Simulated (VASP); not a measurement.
Mo, 1 atom in the cell. Symmetry: Im-3m, No. 229, cubic system. Conventional cell: a = 3.130 Å, b = 3.130 Å, c = 3.130 Å, α = 90.00°, β = 90.00°, γ = 90.00°. Mo (site symmetry m-3m) has 14 Mo at 2.71 to 3.13 Å within 3.6 Å. 

| Quantity | Value |
| --- | --- |
| Program | VASP 6.6.1 |
| Task | single point |
| Functional | LDA |
| Potentials or basis | VASP PAW LDA potentials, release 64 (Mo_sv) |
| Cutoff | 500 eV |
| k mesh | 8 × 8 × 8 |
| Occupations | gaussian, width 0.1 eV |
| Spin | no spin polarisation |
| Dipole correction | no |
| Further INCAR settings | ALGO = Normal; EDIFF = 1e-06; NBANDS = 13 |

Potentials or basis: VASP PAW LDA potentials, release 64 (Mo_sv).

Launch:

```sh
$ cat potpaw_LDA.64/Mo_sv/POTCAR > POTCAR
$ mpirun -np 1 vasp_std > vasp.out
```

Hardware: 1 thread of Intel Xeon 8481C, with other jobs on the host.

Problem. How long does it take, and how much memory?

Solution. Wall time 3.1 s on 1 thread of Intel Xeon 8481C, with other jobs on the host, peak memory 0.12 GiB. Counts: scf iterations 11, k points 29.
